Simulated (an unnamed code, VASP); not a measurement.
# Two plane-wave programs on Ti3O4

```xyz
7
Lattice="2.9128 -4.0304 0.0000 2.9128 4.0304 0.0000 0.0000 0.0000 3.2065" Properties=species:S:1:pos:R:3 pbc="T T T"
Ti    0.0000    0.0000    1.6033
Ti    1.4564   -2.0152    0.0000
Ti    1.4564    2.0152    0.0000
O     4.4437    0.0000    0.0000
O     2.9128    1.9436    1.6033
O     1.3819    0.0000    0.0000
O     2.9128   -1.9436    1.6033
```

Change from the starting cell: strain +0.000 along x and y, +0.080 along z, atoms carried along.

Alike in both runs: task single point; functional PBEsol; k mesh 8 × 8 × 14; occupations gaussian, width 0.15 eV; no spin polarisation.

```csv
,VASP,unnamed code
version,VASP 6.6.1,unnamed code
potentials or method,"VASP PAW PBE potentials, release 64 (Ti_sv, O)","scalar-relativistic, plane waves, PAW"
plane-wave cutoff (eV),520,420
valence electrons in the cell,60,60
```

The unnamed code gave:

| Quantity | Value |
| --- | --- |
| gap on the k mesh at the Fermi level (eV) | none |
| pressure (GPa) | -15.2 |
| traceless stress, the component that is largest in VASP (GPa) | -10.54 |
| rms of the force components (eV/Å) | 0.224 |

Problem. Which values does VASP return?

Solution. gap on the k mesh at the Fermi level (eV): none; pressure (GPa): -14.6; traceless stress, the component that is largest in VASP (GPa): -10.58; rms of the force components (eV/Å): 0.217.

VASP's potentials were made for PBE, not for PBEsol. Atom by atom the forces differ by 0.009 eV/Å (rms over components). A gap of «none» marks a metal or a gap that the smearing closes.

Run times:

- unnamed code: 22 s of wall time on 2 threads of an Intel Xeon at 2.5 GHz (Skylake/Cascade Lake), started by `dft run input.yaml --threads 2 --pin off --max-ram 5120MiB --backend cpu --events-out ev --progress --plain --runs-dir out`.

Each time is that of a single run on a shared host, so it is rough. A run may also have computed things that aren't shown. The unnamed code was a development build. These times show the scale of the cost.
